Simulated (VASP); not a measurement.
# PbS (Fm-3m) in VASP: further runs, part 2 of 2

VASP 6.6.1. The steps go on from the part before.

## Step 4: Single point, PBE+D3(BJ) (24.57 Å³/atom)

This run uses another cell than the first one, of 24.57 Å³/atom.

INCAR

```
PREC = Accurate
ENCUT = 500
EDIFF = 1E-6
ISMEAR = 0
SIGMA = 0.02
LREAL = F
LASPH = T
NELM = 120
ALGO = Normal
ISIF = 2
LWAVE = F
LCHARG = T
GGA = PE
IVDW = 12
LELF = T
LVHAR = T
NBANDS = 17
GGA_COMPAT = F
```

KPOINTS

```
regular mesh
0
Gamma
  10 10 10
```

POSCAR

```
PbS
1.0
    0.0000000000      2.9073413903      2.9073413903
    2.9073413903      0.0000000000      2.9073413903
    2.9073413903      2.9073413903      0.0000000000
Pb S
1 1
Direct
    0.0000000000      0.0000000000      0.0000000000
    0.5000000000      0.5000000000      0.5000000000
```

On the command line:

```sh
cat potpaw_PBE.64/Pb_d/POTCAR potpaw_PBE.64/S/POTCAR > POTCAR
mpirun -np 1 vasp_std > vasp.out
```

Run time: 30 s. Hardware: 1 thread of Intel Xeon 8481C, shared host; peak memory 0.19 GiB.

It converged, with:

| Item | Value |
| --- | --- |
| Free energy | -9.4133 eV |
| Pressure | 3.9 GPa |
| Band gap on the k mesh | 0.12 eV |
| Dispersion energy per atom | -0.369 eV |

Levels at points of the mesh, in eV from the valence-band top:
| k point | band 8 | band 9 | band 10 | band 11 | band 12 | band 13 |
| --- | --- | --- | --- | --- | --- | --- |
| (0.00, 0.00, 0.00) | -2.56 | -2.56 | -2.56 | 5.31 | 5.31 | 5.31 |
| (0.50, 0.00, 0.00) | -2.12 | -2.12 | 0.00 | 0.12 | 1.74 | 1.74 |
| (0.50, 0.50, 0.00) | -5.81 | -3.93 | -3.93 | 3.51 | 5.70 | 5.84 |

Caveat: the cell stands under pressure; spin-orbit coupling is left out, which moves the levels of the heavy elements.

## Step 5: Single point, PBE+D3(BJ) (27.71 Å³/atom)

This run uses another cell than the first one, of 27.71 Å³/atom.

INCAR

```
SYSTEM = PbS
PREC = Accurate ; ENCUT = 500
EDIFF = 1E-6 ; ISMEAR = 0
SIGMA = 0.02 ; LREAL = .FALSE.
LASPH = .TRUE. ; NELM = 120
ALGO = Normal ; ISIF = 2
LWAVE = .FALSE. ; LCHARG = .FALSE.
GGA = PE ; IVDW = 12
NBANDS = 17 ; GGA_COMPAT = .FALSE.
```

KPOINTS

```
Automatic mesh
0
G
  10 10 10
  0 0 0
```

POSCAR

```
PbS
1.0
    0.0000000000      3.0261378090      3.0261378090
    3.0261378090      0.0000000000      3.0261378090
    3.0261378090      3.0261378090      0.0000000000
Pb S
1 1
Direct
    0.0000000000      0.0000000000      0.0000000000
    0.5000000000      0.5000000000      0.5000000000
```

On the command line:

```sh
cat potpaw_PBE.64/Pb_d/POTCAR potpaw_PBE.64/S/POTCAR > POTCAR
mpirun -np 1 vasp_std > vasp.out
```

Run time: 23 s. Hardware: 1 thread of Intel Xeon 8481C, shared host; peak memory 0.21 GiB.

The run converged. Its results:

- Free energy: -9.4188 eV
- Pressure: -3.0 GPa
- Band gap on the k mesh: 0.57 eV
- Dispersion energy per atom: -0.327 eV

Levels at points of the mesh, in eV from the valence-band top:
| k point | band 7 | band 8 | band 9 | band 10 | band 11 | band 12 | band 13 | band 14 |
| --- | --- | --- | --- | --- | --- | --- | --- | --- |
| (0.00, 0.00, 0.00) | -6.09 | -1.82 | -1.82 | -1.82 | 5.09 | 5.09 | 5.09 | 6.94 |
| (0.50, 0.00, 0.00) | -8.46 | -1.48 | -1.48 | 0.00 | 0.57 | 2.14 | 2.14 | 8.64 |
| (0.50, 0.50, 0.00) | -7.07 | -4.63 | -3.00 | -3.00 | 4.18 | 5.43 | 5.51 | 5.51 |

Caveat: the cell stands under tension; spin-orbit coupling is left out, which moves the levels of the heavy elements. A k mesh can miss the band edges.

## Step 6: Single point, PBE+D3(BJ) (23.01 Å³/atom)

This run uses another cell than the first one, of 23.01 Å³/atom.

INCAR

```
SYSTEM = PbS
PREC = Accurate ; ENCUT = 500
EDIFF = 1E-6 ; ISMEAR = 0
SIGMA = 0.02 ; LREAL = .False.
LASPH = .True. ; NELM = 120
ALGO = Normal ; ISIF = 2
LWAVE = .False. ; LCHARG = .False.
GGA = PE ; IVDW = 12
NBANDS = 17 ; GGA_COMPAT = .False.
```

KPOINTS

```
Automatic mesh
0
Gamma
  10 10 10
  0 0 0
```

POSCAR

```
PbS
1.0
    0.0000000000      2.8441181729      2.8441181729
    2.8441181729      0.0000000000      2.8441181729
    2.8441181729      2.8441181729      0.0000000000
Pb S
1 1
Direct
    0.0000000000      0.0000000000      0.0000000000
    0.5000000000      0.5000000000      0.5000000000
```

Potentials or basis: VASP PAW PBE potentials, release 64 (Pb_d, S).

On the command line:

```sh
cat potpaw_PBE.64/Pb_d/POTCAR potpaw_PBE.64/S/POTCAR > POTCAR
mpirun -np 1 vasp_std > vasp.out
```

OUTCAR:

```text
SYSTEM = PbS
   PREC = Accurate
   ENCUT = 500
   EDIFF = 1E-6
   ISMEAR = 0
   LREAL = .False.
   LASPH = .True.
   NELM = 120
   ISIF = 2
   GGA = PE
   IVDW = 12
 IVDW          = 12

 ion  position               nearest neighbor table
   1  0.000  0.000  0.000-   2 2.84   2 2.84   2 2.84   2 2.84   2 2.84   2 2.84
   2  0.500  0.500  0.500-   1 2.84   1 2.84   1 2.84   1 2.84   1 2.84   1 2.84

  LATTYP: Found a face centered cubic cell.
 ALAT       =     5.6882363458

  Lattice vectors:

 A1 = (   0.0000000000,   2.8441181729,   2.8441181729)
 A2 = (   2.8441181729,   0.0000000000,   2.8441181729)
 A3 = (   2.8441181729,   2.8441181729,   0.0000000000)

[... 665 lines left out ...]

 Edisp (eV)   -0.78889

 E8    (eV) :    -0.3542

  FORCE on cell =-STRESS in cart. coord.  units (eV):
  Direction    XX          YY          ZZ          XY          YZ          ZX
  --------------------------------------------------------------------------------------
  -------------------------------------------------------------------------------------
  Total       2.68347     2.68347     2.68347     0.00000     0.00000    -0.00000
  in kB      93.44049    93.44049    93.44049     0.00000     0.00000    -0.00000
  external pressure =       93.44 kB  Pullay stress =        0.00 kB

 VOLUME and BASIS-vectors are now :
 -----------------------------------------------------------------------------
  energy-cutoff  :      500.00
  volume of cell :       46.01
      direct lattice vectors                 reciprocal lattice vectors
     0.000000000  2.844118173  2.844118173    -0.175801415  0.175801415  0.175801415
     2.844118173  0.000000000  2.844118173     0.175801415 -0.175801415  0.175801415
     2.844118173  2.844118173  0.000000000     0.175801415  0.175801415 -0.175801415

 POSITION                                       TOTAL-FORCE (eV/Angst)
 -----------------------------------------------------------------------------------
      0.00000      0.00000      0.00000         0.000000      0.000000      0.000000
      2.84412      2.84412      2.84412        -0.000000     -0.000000     -0.000000
 -----------------------------------------------------------------------------------
    total drift:                               -0.000000      0.000000      0.000000

  FREE ENERGIE OF THE ION-ELECTRON SYSTEM (eV)
  ---------------------------------------------------
  free  energy   TOTEN  =        -9.2848764357 eV

  energy  without entropy=       -9.2848764357  energy(sigma->0) =       -9.28487644
```

stdout:

```text
POSCAR found type information on POSCAR PbS
 POSCAR found :  2 types and       2 ions
 scaLAPACK will be used
 LDA part: xc-table for (Slater+PW92), standard interpolation
 POSCAR, INCAR and KPOINTS ok, starting setup
 FFT: planning ... GRIDC
 FFT: planning ... GRID_SOFT
 FFT: planning ... GRID
 WAVECAR not read
 entering main loop
```

Run time: 40 s. Hardware: 1 thread of Intel Xeon 8481C, shared host; peak memory 0.2 GiB.

What came out:

```yaml
Free_energy: -9.2849 eV
Pressure: 9.3 GPa
Band_gap_on_the_k_mesh: 0.19 eV
Dispersion_energy_per_atom: -0.394 eV
```

Levels at points of the mesh, in eV from the valence-band top:
| k point | band 6 | band 7 | band 8 | band 9 | band 10 | band 11 | band 12 | band 13 | band 14 | band 15 |
| --- | --- | --- | --- | --- | --- | --- | --- | --- | --- | --- |
| (0.00, 0.00, 0.00) | -14.84 | -5.79 | -2.85 | -2.85 | -2.85 | 5.59 | 5.59 | 5.59 | 6.37 | 6.37 |
| (0.50, 0.00, 0.00) | -13.26 | -9.69 | -2.34 | -2.34 | 0.00 | 0.19 | 1.63 | 1.63 | 8.80 | 9.86 |
| (0.50, 0.50, 0.00) | -12.55 | -7.43 | -6.36 | -4.33 | -4.33 | 3.26 | 6.00 | 6.17 | 6.17 | 11.26 |

Caveat: the cell stands under pressure; spin-orbit coupling is left out, which moves the levels of the heavy elements.

## Step 7: The runs side by side

```csv
cell,gap on the mesh (eV),pressure (GPa)
"a = 4.155 Å, angles 60.0°, 2 atoms",0.25,1.7
"a = 4.197 Å, angles 60.0°, 2 atoms",0.37,-0.1
"a = 4.112 Å, angles 60.0°, 2 atoms",0.12,3.9
"a = 4.280 Å, angles 60.0°, 2 atoms",0.57,-3.0
"a = 4.022 Å, angles 60.0°, 2 atoms",0.19,9.3
```

Alike in all rows: task single point; level PBE+D3(BJ); potentials or basis VASP PAW PBE potentials, release 64 (Pb_d, S); no spin polarisation; k mesh 10 × 10 × 10; cutoff (eV) 500; smearing gaussian 0.02 eV.

Caveats: spin-orbit coupling is left out, which moves the levels of the heavy elements; the cell stands under pressure (at least some runs); the cell stands under tension (at least some runs).

Absolute energies hang on the potentials; compare differences alone.
